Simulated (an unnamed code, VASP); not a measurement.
# BaCo3: VASP beside the unnamed code

Contents of INCAR:

```
SYSTEM = BaCo3
PREC     = Accurate       ! precision mode
ENCUT    = 520            ! plane-wave cutoff, eV
EDIFF    = 1E-7           ! SCF threshold, eV
ISMEAR   = 0              ! smearing method
SIGMA    = 0.05           ! smearing width, eV
LREAL    = .FALSE.        ! projectors in reciprocal space
LASPH    = .TRUE.         ! aspherical terms in the spheres
NELM     = 150            ! most SCF steps
ALGO     = Normal         ! electronic algorithm
ISIF     = 2              ! what is computed and relaxed
LWAVE    = .FALSE.        ! write WAVECAR
LCHARG   = .TRUE.         ! write CHGCAR
ISPIN    = 2              ! spin polarisation
MAGMOM   = 0 1.5 1.5 1.5  ! initial moments
LORBIT   = 11             ! projections on sites
LMAXMIX  = 4              ! l up to which the mixer works
GGA      = PS             ! functional
LELF     = .TRUE.         ! ELF
LVHAR    = .TRUE.       
NBANDS   = 30             ! bands
```

File KPOINTS:

```
Automatic mesh
0
G
  8 8 8
  0 0 0
```

The input POSCAR:

```
BaCo3
1.0
    3.8945727572      0.0000000000      0.0000000000
    0.0000000000      3.8945727572      0.0000000000
    0.0000000000      0.0000000000      3.8945727572
Ba Co
1 3
Direct
    0.0000000000      0.0000000000      0.0000000000
    0.0000000000      0.5000000000      0.5000000000
    0.5000000000      0.5000000000      0.0000000000
    0.5000000000      0.0000000000      0.5000000000
```

Input for the unnamed code:

```yaml
crystal:
  lattice:
    - [3.8945727572, 0.0, 0.0]
    - [0.0, 3.8945727572, 0.0]
    - [0.0, 0.0, 3.8945727572]
  atoms:
    - { symbol: Ba, position: [0.0, 0.0, 0.0] }
    - { symbol: Co, position: [0.0, 0.5, 0.5], spin: 1.5 }
    - { symbol: Co, position: [0.5, 0.5, 0.0], spin: 1.5 }
    - { symbol: Co, position: [0.5, 0.0, 0.5], spin: 1.5 }
basis:
  ecutwfc: 420
  ecutrho_ratio: 4
kpoints:
  mp_grid: { grid: [8, 8, 8] }
hamiltonian:
  xc: pbesol
scf:
  occupations: { method: gaussian, width: 0.05 }
output:
  forces: true
  stress: true
  eigenvalues: true
  populations: true
magnetization:
  spin_polarized: true
```

Alike in both runs: task single point; functional PBEsol; k mesh 8 × 8 × 8; occupations gaussian, width 0.05 eV; collinear spin.

|  | VASP | unnamed code |
| --- | --- | --- |
| version | VASP 6.6.1 | unnamed code |
| potentials or method | VASP PAW PBE potentials, release 64 (Ba_sv, Co) | scalar-relativistic, plane waves, PAW |
| plane-wave cutoff (eV) | 520 | 420 |
| valence electrons in the cell | 37 | 61 |

|  | VASP | unnamed code | unnamed code less VASP |
| --- | --- | --- | --- |
| pressure (GPa) | 7.0 | 1.8 | -5.21 |
| net moment per atom (μB) | 0.96 | 0.96 | 0.000 |
| size of the moment on the site where the two differ most (μB) | 0.12 | 0.03 | -0.085 |

VASP's potentials were made for PBE, not for PBEsol. Site moments also hang on the region over which each program counts them. One of these differences is far larger than is usual between the two programs; its cause wasn't traced. VASP's potentials hold 37 valence electrons a cell and the unnamed code's 61, so a difference there can come from the potentials and not from the codes.

Neither program's run includes spin-orbit coupling.
